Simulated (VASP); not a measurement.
Set up this calculation in VASP 6.6.1, as the native input.

| Quantity | Value |
| --- | --- |
| Task | single point |
| Functional | PBEsol |
| Potentials or basis | VASP PAW PBE potentials, release 64 (Cd, Zn, Ge_d, P) |
| Cutoff | 550 eV |
| k mesh | 1 × 1 × 1, shifted |
| Occupations | fermi-dirac, width 0.05 eV |
| Spin | no spin polarisation |
| Dipole correction | no |
| Further INCAR settings | LREAL = Auto; ALGO = Normal; EDIFF = 1e-06; NBANDS = 326; ISYM = -1 |

The structure of Zn5Cd3Ge8P16 lies in POSCAR:

```
Zn5Cd3Ge8P16
1.0
   11.0681460000     -0.0003300000     -0.0001160000
   -0.0003300000     11.0681460000     -0.0001160000
   -0.0001100000     -0.0001100000     10.7576790000
Cd Zn Ge P
6 10 16 32
Direct
    0.0019870000      0.0005450000      0.0030070000
    0.9974450000      0.4985170000      0.0009430000
    0.5013860000      0.0009330000      0.9996950000
    0.4981880000      0.5019730000      0.9981660000
    0.9971720000      0.7524310000      0.2470540000
    0.2473590000      0.0022190000      0.7526250000
    0.9998310000      0.2501250000      0.2507460000
    0.4983940000      0.2496990000      0.2471050000
    0.4978260000      0.7492470000      0.2513880000
    0.2488700000      0.4990130000      0.7505330000
    0.7517200000      0.9986170000      0.7488450000
    0.7493770000      0.5021230000      0.7473600000
    0.2466870000      0.2496420000      0.5017860000
    0.2532530000      0.7526700000      0.5013930000
    0.7497620000      0.2506030000      0.4984440000
    0.7505790000      0.7490650000      0.5017110000
    0.9989140000      0.9978430000      0.5025050000
    0.0016240000      0.4983640000      0.5000910000
    0.4986610000      0.0001510000      0.5016740000
    0.4996000000      0.5023920000      0.5010830000
    0.2499610000      0.0014210000      0.2509080000
    0.2511410000      0.4963130000      0.2497320000
    0.7538160000      0.0020480000      0.2500230000
    0.7502780000      0.5008230000      0.2507090000
    0.2518320000      0.2490950000      0.9995660000
    0.2514490000      0.7486190000      0.9989180000
    0.7525640000      0.2450890000      0.9987700000
    0.7477870000      0.7500330000      0.9997120000
    0.9973050000      0.2509320000      0.7511200000
    0.0018200000      0.7508990000      0.7495830000
    0.4992170000      0.2501450000      0.7506990000
    0.4998230000      0.7524510000      0.7490070000
    0.1307690000      0.1247310000      0.1233390000
    0.1296630000      0.6261670000      0.1262820000
    0.6304880000      0.1244580000      0.1251130000
    0.6297280000      0.6270550000      0.1265990000
    0.1194720000      0.1238380000      0.6240280000
    0.1158090000      0.6268610000      0.6257840000
    0.6179780000      0.1230550000      0.6264650000
    0.6191390000      0.6266430000      0.6269450000
    0.3675160000      0.3751960000      0.1283170000
    0.3666650000      0.8762120000      0.1256620000
    0.8704320000      0.3784680000      0.1272240000
    0.8666960000      0.8759190000      0.1219110000
    0.3799670000      0.1156780000      0.3706160000
    0.3738790000      0.6209490000      0.3751470000
    0.8776810000      0.1192040000      0.3742320000
    0.8731040000      0.6180380000      0.3712180000
    0.1249070000      0.3806040000      0.3771630000
    0.1246900000      0.8835970000      0.3774720000
    0.6232410000      0.3837790000      0.3779830000
    0.6278290000      0.8830240000      0.3759970000
    0.1248910000      0.3684070000      0.8753240000
    0.1266820000      0.8695940000      0.8743390000
    0.6249520000      0.3696710000      0.8743650000
    0.6254880000      0.8671160000      0.8737010000
    0.3813960000      0.3751670000      0.6242240000
    0.3810620000      0.8771710000      0.6234030000
    0.8815940000      0.3755470000      0.6243200000
    0.8851020000      0.8757990000      0.6257200000
    0.3749220000      0.1313620000      0.8781260000
    0.3745630000      0.6302090000      0.8736840000
    0.8713670000      0.1295760000      0.8717780000
    0.8787430000      0.6277730000      0.8741260000
```

The input as run:

INCAR

```
SYSTEM = Zn5Cd3Ge8P16
PREC = Accurate ; ENCUT = 550
EDIFF = 1E-6 ; ISMEAR = -1
SIGMA = 0.05 ; LREAL = Auto
LASPH = .TRUE. ; NELM = 120
ALGO = Normal ; ISIF = 2
LWAVE = .FALSE. ; LCHARG = .FALSE.
GGA = PS ; NBANDS = 326
ISYM = -1 ; GGA_COMPAT = .FALSE.
```

KPOINTS

```
explicit points
1
Reciprocal
  0.25000000   0.25000000   0.25000000 1
```

Potentials or basis: VASP PAW PBE potentials, release 64 (Cd, Zn, Ge_d, P).

The run is started by

```console
$ cat potpaw_PBE.64/Cd/POTCAR potpaw_PBE.64/Zn/POTCAR potpaw_PBE.64/Ge_d/POTCAR potpaw_PBE.64/P/POTCAR > POTCAR
$ mpirun -np 1 vasp_std > vasp.out
```

Results of the run:

- Pressure: 0.7 GPa
- Largest force: 1.865 eV/Å
- Band gap on the k mesh: 1.48 eV

Caveat: the PAW data sets were made with another functional, which shifts forces and pressure a little; a shifted mesh leaves out Γ, where band edges can lie.

It took 21 min on 1 thread of Intel(R) Xeon(R) Platinum 8488C (Sapphire Rapids), with other jobs on the host, peak memory 1.4 GiB.
